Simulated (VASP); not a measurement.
**CdI2: single point with PBEsol**

Crystal: CdI2.

```
CELL_PARAMETERS angstrom
4.19951 0.00000 0.00000
-2.09975 3.63688 0.00000
0.00000 0.00000 6.99694
ATOMIC_POSITIONS crystal
Cd 0.00000 0.00000 0.00000
I 0.33333 0.66667 0.24425
I 0.66667 0.33333 0.75575
```

This cell differs from its parent crystal: in-plane strain -0.005.

```yaml
Program: VASP 6.6.1
Task: single point
Functional: PBEsol
Potentials_or_basis: VASP PAW PBE potentials, release 64 (Cd, I)
Cutoff: 500 eV
k_mesh: 6 × 6 × 4
Occupations: gaussian, width 0.01 eV
Spin: no spin polarisation
```

```yaml
Pressure: 0.4 GPa
Largest_force: 0.050 eV/Å
Band_gap_on_the_k_mesh: 2.30 eV (least direct gap 2.57 eV)
```

Forces in eV/Å, atoms in the order of the input:
```
Cd   0.000  0.000  0.000
I    0.000  0.000  0.050
I    0.000  0.000 -0.050
```

Stress tensor (GPa, compression positive):
```
0.48 0.00 0.00
0.00 0.48 0.00
0.00 0.00 0.24
```

Levels at points of the mesh, in eV from the valence-band top:
```csv
k point,band 10,band 11,band 12,band 13,band 14,band 15,band 16,band 17
"(0.00, 0.00, 0.00)",-0.32,-0.29,-0.11,-0.11,2.46,4.35,6.27,6.27
"(0.50, 0.00, 0.00)",-2.05,-1.56,-0.72,-0.16,2.58,4.86,5.82,6.51
"(0.00, 0.00, 0.50)",-0.41,-0.41,0.00,0.00,3.58,4.38,6.11,6.11
"(0.50, 0.00, 0.50)",-1.40,-1.38,-0.54,-0.42,2.30,4.78,5.67,6.38
```

Wall time 56 s on 1 thread of Intel Xeon 8259CL, with other jobs on the host, peak memory 0.24 GiB.

Caveat: the cell differs from its parent crystal (in-plane strain -0.005); the PAW data sets were made with another functional, which shifts forces and pressure a little; spin-orbit coupling is left out, which moves the levels of the heavy elements; this functional lacks dispersion, which binds layers or chains, so the pressure and a relaxed spacing across them are unreliable. A k mesh can miss the band edges.
